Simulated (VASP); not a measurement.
Here is a VASP 6.6.1 calculation.

INCAR

```
SYSTEM = ZnSe
PREC = Accurate
ENCUT = 600
EDIFF = 1E-7
ISMEAR = 0
SIGMA = 0.1
LREAL = .False.
LASPH = .True.
NELM = 100
ALGO = Normal
ISIF = 3
LWAVE = .False.
LCHARG = .False.
GGA = PE
IBRION = 2
NSW = 100
EDIFFG = -0.01
```

Contents of KPOINTS:

```
regular mesh
0
Gamma
  16 16 10
  0 0 0
```

Contents of POSCAR:

```
ZnSe
1.0
    2.5268140174     -2.5268067996      0.0000000000
    2.5268140174      2.5268067996      0.0000000000
    0.0000000000      0.0000000000      5.6283417834
Zn Se
1 1
Direct
    0.0000000000      0.0000000000      0.0000000000
    0.5000000000      0.5000000000      0.0000000000
```

Potentials or basis: VASP PAW PBE potentials, release 64 (Zn, Se).

The run is started by

```sh
$ cat potpaw_PBE.64/Zn/POTCAR potpaw_PBE.64/Se/POTCAR > POTCAR
$ mpirun -np 1 vasp_std > vasp.out
```

(1) Predict the band gap on the k mesh.

(2) What does it give for the relaxed cell?

(3) Predict the space group after relaxing (to 0.1 Å).

Answers

(1) zero (bands 9 and 10 overlap by 1.10 eV).

(2) a = 3.577 Å, b = 3.577 Å, c = 5.628 Å, α = 90.00°, β = 90.00°, γ = 90.00°.

(3) P4/mmm (No. 123).

Caveat: the relaxation moved the vacuum too, so the length across it says nothing of the material.

The PBE cell relaxation behind this (2 atoms in its input) needed 10 min of wall time on one MPI rank of Intel Xeon Platinum 8259CL (Skylake/Cascade Lake). The host was shared, so the time is rough.
